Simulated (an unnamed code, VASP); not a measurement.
## BeCd3S2: VASP beside the unnamed code

```
Be Cd S
1.0
    -2.87881    2.87881    4.82764
     2.87881   -2.87881    4.82764
     2.87881    2.87881   -4.82764
Be Cd S
1 3 2
Direct
  0.00000 0.00000 0.00000
  0.50000 0.50000 0.00000
  0.50000 0.00000 0.50000
  0.00000 0.50000 0.50000
  0.75000 0.25000 0.50000
  0.25000 0.75000 0.50000
```

Alike in both runs: functional PBE; k mesh 10 × 10 × 10; occupations gaussian, width 0.1 eV; no spin polarisation.

The unnamed code relaxed the structure, and its values are those at the end. VASP's run is a single point on that final structure, the one shown.

```csv
,VASP,unnamed code
version,VASP 6.6.1,unnamed code
potentials or method,"VASP PAW PBE potentials, release 64 (Be, Cd_sv_GW, S)","scalar-relativistic, plane waves, PAW"
plane-wave cutoff (eV),630,420
valence electrons in the cell,74,74
```

```tsv
	VASP	unnamed code	unnamed code less VASP
gap on the k mesh at the Fermi level (eV)	none	none	-
pressure (GPa)	-0.1	0.0	+0.12
```

A gap of «none» marks a metal or a gap that the smearing closes.

How long it took:

- unnamed code: 167 s of wall time on 1 thread of an Arm Neoverse V1, started by `dft run input.yaml --threads 1 --pin off --max-ram 2560MiB --backend cpu --events-out ev --progress --plain --runs-dir out`.

Each time is that of a single run on a host shared with other jobs, which can slow it. The unnamed code's time covers its whole relaxation, of 4 steps. The unnamed code was a development build.
